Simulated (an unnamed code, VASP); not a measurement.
Two plane-wave programs on PbSe

The input INCAR:

```
SYSTEM = PbSe
  PREC = Accurate
  ENCUT = 500
  EDIFF = 1E-6
  ISMEAR = 0
  SIGMA = 0.02
  LREAL = .FALSE.
  LASPH = .TRUE.
  NELM = 120
  ALGO = Normal
  ISIF = 2
  LWAVE = .FALSE.
  LCHARG = .FALSE.
  GGA = PE
  NBANDS = 17
  GGA_COMPAT = .FALSE.
```

File KPOINTS:

```
Automatic mesh
0
G
  6 6 6
  0 0 0
```

The input POSCAR:

```
PbSe
1.0
   -0.0153032500      3.0606500000      3.0606500000
    3.0606500000     -0.0153032500      3.0606500000
    3.0453467500      3.0453467500      0.0000000000
Pb Se
1 1
Direct
    0.0000000000      0.0000000000      0.0000000000
    0.5000000000      0.5000000000      0.5000000000
```

Input for the unnamed code:

```yaml
crystal:
  lattice:
    - [-0.01530325, 3.06065, 3.06065]
    - [3.06065, -0.01530325, 3.06065]
    - [3.0453467499999998, 3.0453467499999998, 0.0]
  atoms:
    - { symbol: Pb, position: [0.0, 0.0, 0.0] }
    - { symbol: Se, position: [0.5, 0.5, 0.5] }
basis:
  ecutwfc: 450.0
kpoints:
  mp_grid:
    grid: [6, 6, 6]
hamiltonian:
  xc: pbe
scf:
  occupations:
    method: gaussian
    width: 0.02
output:
  stress: true
```

Alike in both runs: task single point; functional PBE; k mesh 6 × 6 × 6; occupations gaussian, width 0.02 eV; no spin polarisation.

|  | VASP | unnamed code |
| --- | --- | --- |
| version | VASP 6.6.1 | unnamed code |
| potentials or method | VASP PAW PBE potentials, release 64 (Pb_d, Se), cutoff 500 eV | plane waves, PAW |
| valence electrons in the cell | 20 | 30 |

|  | VASP | unnamed code | unnamed code less VASP |
| --- | --- | --- | --- |
| pressure (GPa) | 2.4 | 2.4 | +0.02 |
| traceless stress, the component that is largest in VASP (GPa) | 0.17 | 0.17 | 0.000 |

VASP's potentials hold 20 valence electrons a cell and the unnamed code's 30, so a difference there can come from the potentials and not from the codes.

Neither program's run includes spin-orbit coupling.
